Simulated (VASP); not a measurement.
# TaSi3 (Pm-3n) in VASP: a series of runs

TaSi3 is run at these levels: PBE; tasks: single point.

Program: VASP 6.6.1. These are calculated values, not measurements. Logs are shortened: lines on timing, memory, paths and dates and some standing lists are left out, and cuts for length are marked.

**1. The cell of the first run**

It takes space group Pm-3n (No. 223, cubic). The conventional cell has a = 4.934 Å, b = 4.934 Å, c = 4.934 Å, α = 90.00°, β = 90.00°, γ = 90.00°. Ta (site symmetry m-3) has 12 Si at 2.76 Å within 3.6 Å. Si (site symmetry -4m2) has 10 Si at 2.47 to 3.02 Å and 4 Ta at 2.76 Å within 3.3 Å.

**2. Single point, PBE**

The input, INCAR:

```
SYSTEM = TaSi3
ALGO     = Normal         ! electronic algorithm
EDIFF    = 1E-6           ! SCF threshold, eV
ENCUT    = 500            ! plane-wave cutoff, eV
GGA      = PE             ! functional
GGA_COMPAT= .FALSE.      
ISIF     = 2              ! what is computed and relaxed
ISMEAR   = 0              ! smearing method
LASPH    = .TRUE.         ! aspherical terms in the spheres
LCHARG   = .FALSE.        ! write CHGCAR
LREAL    = .FALSE.        ! projectors in reciprocal space
LWAVE    = .FALSE.        ! write WAVECAR
NBANDS   = 33             ! bands
NELM     = 120            ! most SCF steps
PREC     = Accurate       ! precision mode
SIGMA    = 0.1            ! smearing width, eV
```

The input, KPOINTS:

```
k-points
0
G
  4 4 4
  0 0 0
```

The input, POSCAR:

```
TaSi3
1.0
    4.9337314657      0.0000000000      0.0000000000
    0.0000000000      4.9337314657      0.0000000000
    0.0000000000      0.0000000000      4.9337314657
Ta Si
2 6
Direct
    0.5000000000      0.5000000000      0.5000000000
    0.0000000000      0.0000000000      0.0000000000
    0.5000000000      0.2500000000      0.0000000000
    0.5000000000      0.7500000000      0.0000000000
    0.2500000000      0.0000000000      0.5000000000
    0.7500000000      0.0000000000      0.5000000000
    0.0000000000      0.5000000000      0.2500000000
    0.0000000000      0.5000000000      0.7500000000
```

Potentials or basis: VASP PAW PBE potentials, release 64 (Ta_pv, Si).

The run is started by

```sh
> cat potpaw_PBE.64/Ta_pv/POTCAR potpaw_PBE.64/Si/POTCAR > POTCAR
> mpirun -np 1 vasp_std > vasp.out
```

OUTCAR:

```text
SYSTEM = TaSi3
   EDIFF = 1E-6
   ENCUT = 500
   GGA = PE
   ISIF = 2
   ISMEAR = 0
   LASPH = .TRUE.
   LREAL = .FALSE.
   NELM = 120
   PREC = Accurate

 ion  position               nearest neighbor table
   1  0.500  0.500  0.500-   3 2.76   4 2.76   5 2.76   6 2.76   7 2.76   8 2.76   3 2.76   4 2.76
                             5 2.76   6 2.76   7 2.76   8 2.76
   2  0.000  0.000  0.000-   3 2.76   4 2.76   5 2.76   6 2.76   7 2.76   8 2.76   5 2.76   6 2.76
                             7 2.76   8 2.76   3 2.76   4 2.76
   3  0.500  0.250  0.000-   4 2.47   4 2.47   1 2.76   1 2.76   2 2.76   2 2.76   8 3.02   5 3.02
                             5 3.02   6 3.02   6 3.02   7 3.02   7 3.02   8 3.02
   4  0.500  0.750  0.000-   3 2.47   3 2.47   1 2.76   1 2.76   2 2.76   2 2.76   8 3.02   5 3.02
                             5 3.02   6 3.02   6 3.02   7 3.02   7 3.02   8 3.02
   5  0.250  0.000  0.500-   6 2.47   6 2.47   1 2.76   2 2.76   1 2.76   2 2.76   8 3.02   4 3.02
                             3 3.02   4 3.02   3 3.02   7 3.02   8 3.02   7 3.02
   6  0.750  0.000  0.500-   5 2.47   5 2.47   1 2.76   2 2.76   1 2.76   2 2.76   8 3.02   4 3.02
                             3 3.02   4 3.02   3 3.02   7 3.02   8 3.02   7 3.02
   7  0.000  0.500  0.250-   8 2.47   8 2.47   1 2.76   2 2.76   2 2.76   1 2.76   3 3.02   4 3.02
                             5 3.02   5 3.02   6 3.02   6 3.02   3 3.02   4 3.02
   8  0.000  0.500  0.750-   7 2.47   7 2.47   1 2.76   2 2.76   2 2.76   1 2.76   3 3.02   4 3.02
                             5 3.02   5 3.02   6 3.02   6 3.02   3 3.02   4 3.02

  LATTYP: Found a simple cubic cell.
 ALAT       =     4.9337314657

  Lattice vectors:

 A1 = (   4.9337314657,   0.0000000000,   0.0000000000)
 A2 = (   0.0000000000,   4.9337314657,   0.0000000000)
 A3 = (   0.0000000000,   0.0000000000,   4.9337314657)

Analysis of symmetry for initial positions (statically):
=====================================================================
 Subroutine PRICEL returns:
 Original cell was already a primitive cell.

 Routine SETGRP: Setting up the symmetry group for a
 simple cubic supercell.

 Subroutine GETGRP returns: Found 48 space group operations
 (whereof 24 operations were pure point group operations)
 out of a pool of 48 trial point group operations.

The static configuration has the point symmetry T_h .
 The point group associated with its full space group is O_h .

Analysis of symmetry for dynamics (positions and initial velocities):
=====================================================================
 Subroutine PRICEL returns:
 Original cell was already a primitive cell.

 Routine SETGRP: Setting up the symmetry group for a
 simple cubic supercell.

 Subroutine GETGRP returns: Found 48 space group operations
 (whereof 24 operations were pure point group operations)
 out of a pool of 48 trial point group operations.

The dynamic configuration has the point symmetry T_h .
 The point group associated with its full space group is O_h .

 Subroutine INISYM returns: Found 48 space group operations
 (whereof 24 operations are pure point group operations),
 and found     1 'primitive' translations

----------------------------------------------------------------------------------------

                                     Primitive cell

  volume of cell :     120.0954

  direct lattice vectors                    reciprocal lattice vectors
     4.933731466  0.000000000  0.000000000     0.202686345  0.000000000  0.000000000
     0.000000000  4.933731466  0.000000000     0.000000000  0.202686345  0.000000000
     0.000000000  0.000000000  4.933731466     0.000000000  0.000000000  0.202686345

  length of vectors
     4.933731466  4.933731466  4.933731466     0.202686345  0.202686345  0.202686345

  position of ions in fractional coordinates (direct lattice)
     0.500000000  0.500000000  0.500000000
     0.000000000  0.000000000  0.000000000
     0.500000000  0.250000000  0.000000000
     0.500000000  0.750000000  0.000000000
     0.250000000  0.000000000  0.500000000
     0.750000000  0.000000000  0.500000000
     0.000000000  0.500000000  0.250000000
     0.000000000  0.500000000  0.750000000

  ion indices of the primitive-cell ions
   primitive index   ion index
                 1           1
                 2           2
                 3           3
                 4           4
                 5           5
                 6           6
                 7           7
                 8           8

----------------------------------------------------------------------------------------

 KPOINTS: k-points

Automatic generation of k-mesh.
 Grid dimensions read from file:
 generate k-points for:    4    4    4

 Generating k-lattice:

  Cartesian coordinates                     Fractional coordinates (reciprocal lattice)
     0.050671586  0.000000000  0.000000000     0.250000000  0.000000000  0.000000000
     0.000000000  0.050671586  0.000000000     0.000000000  0.250000000  0.000000000
     0.000000000  0.000000000  0.050671586     0.000000000  0.000000000  0.250000000

  Length of vectors
     0.050671586  0.050671586  0.050671586

  Shift w.r.t. Gamma in fractional coordinates (k-lattice)
     0.000000000  0.000000000  0.000000000

 Subroutine IBZKPT returns following result:
 ===========================================

 Found     10 irreducible k-points:

 Following reciprocal coordinates:
            Coordinates               Weight
  0.000000  0.000000  0.000000      1.000000
  0.250000  0.000000  0.000000      6.000000
  0.500000  0.000000  0.000000      3.000000
  0.250000  0.250000  0.000000     12.000000
  0.500000  0.250000  0.000000     12.000000
  0.500000  0.500000  0.000000      3.000000
  0.250000  0.250000  0.250000      8.000000
  0.500000  0.250000  0.250000     12.000000
  0.500000  0.500000  0.250000      6.000000
  0.500000  0.500000  0.500000      1.000000
   k-points           NKPTS =     10   k-points in BZ     NKDIM =     10   number of bands    NBANDS=     33
   number of dos      NEDOS =    301   number of ions     NIONS =      8
   total plane-waves  NPLWV =  46656
   dimension x,y,z NGX =    36 NGY =   36 NGZ =   36
   dimension x,y,z NGXF=    72 NGYF=   72 NGZF=   72
   ions per type =               2   6
   NGX,Y,Z   is equivalent  to a cutoff of  12.13, 12.13, 12.13 a.u.
   NGXF,Y,Z  is equivalent  to a cutoff of  24.26, 24.26, 24.26 a.u.
 SYSTEM =  TaSi3
   PREC   = accura    normal or accurate (medium, high low for compatibility)
   ISTART =      0    job   : 0-new  1-cont  2-samecut
   ICHARG =      2    charge: 1-file 2-atom 10-const
   ISPIN  =      1    spin polarized calculation?
   LNONCOLLINEAR =      F non collinear calculations
   LSORBIT =      F    spin-orbit coupling
   LASPH  =      T    aspherical Exc in radial PAW
   ENCUT  =  500.0 eV  36.75 Ry    6.06 a.u.   9.00  9.00  9.00*2*pi/ulx,y,z
   NELM   =    120;   NELMIN=  2; NELMDL= -5     # of ELM steps
   EDIFF  = 0.1E-05   stopping-criterion for ELM
   LREAL  =      F    real-space projection
   EDIFFG = 0.1E-04   stopping-criterion for IOM
   NSW    =      0    number of steps for IOM
   IBRION =     -1    ionic relax: 0-MD 1-quasi-New 2-CG
   NFREE  =      0    steps in history (QN), initial steepest desc. (CG)
   ISIF   =      2    stress and relaxation
   ISYM   =      2    0-nonsym 1-usesym 2-fastsym
   POTIM  = 0.5000    time-step for ionic-motion
   TEBEG  =    0.0;   TEEND  =   0.0 temperature during run
   PSTRESS=    0.0 pullay stress
   NELECT =      46.0000    total number of electrons
   NUPDOWN=      -1.0000    fix difference up-down
   EMIN   =  10.00;   EMAX   =-10.00  energy-range for DOS
   EFERMI =   0.00;   METHOD = LEGACY
   ISMEAR =     0;   SIGMA  =   0.10  broadening in eV -4-tet -1-fermi 0-gaus
   EFERMI_NEDOS =   21; number of points for ismear=-14 and -15
   IALGO  =     38    algorithm
   IMIX   =      4    mixing-type and parameters
     AMIX     =   0.40;   BMIX     =  1.00
     AMIX_MAG =   1.60;   BMIX_MAG =  1.00
  volume/ion in A,a.u.               =      15.01       101.31
  Fermi-wavevector in a.u.,A,eV,Ry     =   1.188918  2.246729 19.232192  1.413526
  Thomas-Fermi vector in A             =   2.325037
   LORBIT       =      0    0 simple, 1 ext, 2 COOP (PROOUT), +10 PAW based schemes
   GGA     = PE    functional components
   LHFCALC =     F    Hartree Fock is set to
   AEXX    =    0.0000 exact exchange contribution
   IVDW    =     0    specifies the selected vdW correction
   LEPSILON=     F    determine dielectric tensor
   LRPA    =     F    only Hartree local field effects (RPA)
 non-spin polarized calculation
 Gauss-broadening in eV      SIGMA  =   0.10
  energy-cutoff  :      500.00
  volume of cell :      120.10
 maximum number of plane-waves:      3112
 NGX is ok and might be reduce to    36
   NGX = 17   NGY = 17   NGZ = 17

 number of electron      46.0000010 magnetization

 Free energy of the ion-electron system (eV)
  ---------------------------------------------------
  ext. energy  EPLUGINS =         0.00000000
  ---------------------------------------------------
  free energy    TOTEN  =       -55.50597320 eV

  energy without entropy =      -55.44832582  energy(sigma->0) =      -55.47714951

 E-fermi :   8.9787     XC(G=0): -11.6901

 val. band max:        8.9387292351   @ k =   0.2500   0.2500   0.2500
 cond. band min:       9.0047347604   @ k =   0.2500   0.2500   0.0000
 fundamental gap:      0.0660055253
 Fermi energy:         8.9787233950

 k-point     1 :       0.0000    0.0000    0.0000
  band No.  band energies     occupation
      1     -25.2411      2.00000
      2     -25.2411      2.00000
      3     -25.2411      2.00000
      4     -25.2237      2.00000
      5     -25.2237      2.00000
      6     -25.2237      2.00000
[... 25 lines left out ...]
     32      13.7765      0.00000
     33      14.3549      0.00000

 k-point     2 :       0.2500    0.0000    0.0000
  band No.  band energies     occupation
      1     -25.2405      2.00000
      2     -25.2385      2.00000
      3     -25.2385      2.00000
      4     -25.2282      2.00000
      5     -25.2262      2.00000
      6     -25.2262      2.00000
[... 25 lines left out ...]
     32      13.5813      0.00000
     33      13.6803      0.00000

 k-point     3 :       0.5000    0.0000    0.0000
  band No.  band energies     occupation
      1     -25.2362      2.00000
      2     -25.2362      2.00000
      3     -25.2323      2.00000
      4     -25.2323      2.00000
      5     -25.2321      2.00000
      6     -25.2321      2.00000
[... 25 lines left out ...]
     32      11.9819      0.00000
     33      13.3882      0.00000

 k-point     4 :       0.2500    0.2500    0.0000
  band No.  band energies     occupation
      1     -25.2446      2.00000
      2     -25.2365      2.00000
      3     -25.2359      2.00000
      4     -25.2325      2.00000
      5     -25.2278      2.00000
      6     -25.2238      2.00000
[... 169 lines left out ...]
     32      13.0788      0.00000
     33      13.9202      0.00000

 k-point     9 :       0.5000    0.5000    0.2500
  band No.  band energies     occupation
      1     -25.2443      2.00000
      2     -25.2442      2.00000
      3     -25.2337      2.00000
      4     -25.2337      2.00000
      5     -25.2272      2.00000
      6     -25.2271      2.00000
[... 25 lines left out ...]
     32      12.6698      0.00000
     33      14.2408      0.00000

 k-point    10 :       0.5000    0.5000    0.5000
  band No.  band energies     occupation
      1     -25.2356      2.00000
      2     -25.2356      2.00000
      3     -25.2356      2.00000
      4     -25.2356      2.00000
      5     -25.2356      2.00000
      6     -25.2356      2.00000
[... 25 lines left out ...]
     32      13.1117      0.00000
     33      13.1117      0.00000

------------------------ aborting loop because EDIFF is reached ----------------------------------------

  FORCE on cell =-STRESS in cart. coord.  units (eV):
  Direction    XX          YY          ZZ          XY          YZ          ZX
  --------------------------------------------------------------------------------------
  -------------------------------------------------------------------------------------
  Total       -0.0087247     -0.0087247     -0.0087247      0.0000000     -0.0000000      0.0000000
  in kB       -0.1163946     -0.1163946     -0.1163946      0.0000000     -0.0000000      0.0000000
  external PRESSURE =      -0.1163946 kB  Pullay stress =       0.0000000 kB

 VOLUME and BASIS-vectors are now :
 -----------------------------------------------------------------------------
  energy-cutoff  :      500.00
  volume of cell :      120.10
      direct lattice vectors                 reciprocal lattice vectors
     4.933731466  0.000000000  0.000000000     0.202686345  0.000000000  0.000000000
     0.000000000  4.933731466  0.000000000     0.000000000  0.202686345  0.000000000
     0.000000000  0.000000000  4.933731466     0.000000000  0.000000000  0.202686345

 POSITION                                       TOTAL-FORCE (eV/Angst)
 -----------------------------------------------------------------------------------
      2.46687      2.46687      2.46687        -0.000000     -0.000000     -0.000000
      0.00000      0.00000      0.00000        -0.000000     -0.000000     -0.000000
      2.46687      1.23343      0.00000         0.000000     -0.000000      0.000000
      2.46687      3.70030      0.00000        -0.000000      0.000000     -0.000000
      1.23343      0.00000      2.46687         0.000000      0.000000     -0.000000
      3.70030      0.00000      2.46687        -0.000000      0.000000      0.000000
      0.00000      2.46687      1.23343        -0.000000     -0.000000     -0.000000
      0.00000      2.46687      3.70030        -0.000000     -0.000000      0.000000
 -----------------------------------------------------------------------------------
    total drift:                                0.000000      0.000000      0.000000

  FREE ENERGIE OF THE ION-ELECTRON SYSTEM (eV)
  ---------------------------------------------------
  free  energy   TOTEN  =       -55.5059732013 eV

  energy  without entropy=      -55.4483258192  energy(sigma->0) =      -55.47714951
```

Wall time 31 s (1 thread of Intel Xeon 6975P-C, shared host); peak memory 0.21 GiB.

Results:

| Property | Result |
| --- | --- |
| Free energy | -55.5060 eV |
| Pressure | 0.0 GPa |
| Band gap on the k mesh | zero (band 23 reaches 9.40 eV, above the bottom of band 24 at 8.42 eV) |

Caveat: spin-orbit coupling is left out, which moves the levels of the heavy elements.

**3. Single point, PBE**

This run uses another cell than the first one, of 17.08 Å³/atom, 1.138 times its volume.

The input, INCAR:

```
  ALGO = Normal
  EDIFF = 1E-6
  ENCUT = 500
  GGA = PE
  GGA_COMPAT = F
  ISIF = 2
  ISMEAR = 0
  LASPH = T
  LCHARG = F
  LREAL = F
  LWAVE = F
  NBANDS = 33
  NELM = 120
  PREC = Accurate
  SIGMA = 0.1
```

The input, KPOINTS:

```
k-points
0
Gamma
  4 4 4
```

POSCAR: that of step 2 with these lines changed.

```diff
@@ -2,5 +2,5 @@
 1.0
-    4.9337314657      0.0000000000      0.0000000000
-    0.0000000000      4.9337314657      0.0000000000
-    0.0000000000      0.0000000000      4.9337314657
+    5.1510370100      0.0000000000      0.0000000000
+    0.0000000000      5.1510370100      0.0000000000
+    0.0000000000      0.0000000000      5.1510370100
 Ta Si
```

Potentials or basis: VASP PAW PBE potentials, release 64 (Ta_pv, Si).

The run is started by

```sh
> cat potpaw_PBE.64/Ta_pv/POTCAR potpaw_PBE.64/Si/POTCAR > POTCAR
> mpirun -np 1 vasp_std > vasp.out
```

Wall time 42 s (1 thread of Intel Xeon 6975P-C, shared host); peak memory 0.24 GiB.

It converged, with:

```
Free energy            : -54.6780 eV
Pressure               : -14.3 GPa
Band gap on the k mesh : zero (band 23 reaches 7.92 eV, above the bottom of band 24 at 7.13 eV)
```

Levels at points of the mesh, in eV from the Fermi level:
```tsv
k point	band 21	band 22	band 23	band 24	band 25	band 26
(0.00, 0.00, 0.00)	-2.16	-0.29	-0.29	-0.29	0.70	0.70
(0.50, 0.00, 0.00)	-0.05	-0.05	0.20	0.20	1.84	1.84
(0.50, 0.50, 0.00)	-0.51	-0.51	0.37	0.46	0.60	1.08
(0.50, 0.50, 0.50)	-0.42	-0.42	-0.42	-0.42	1.53	1.53
```

Caveat: spin-orbit coupling is left out, which moves the levels of the heavy elements.

(Continued in part 2 of 2.)
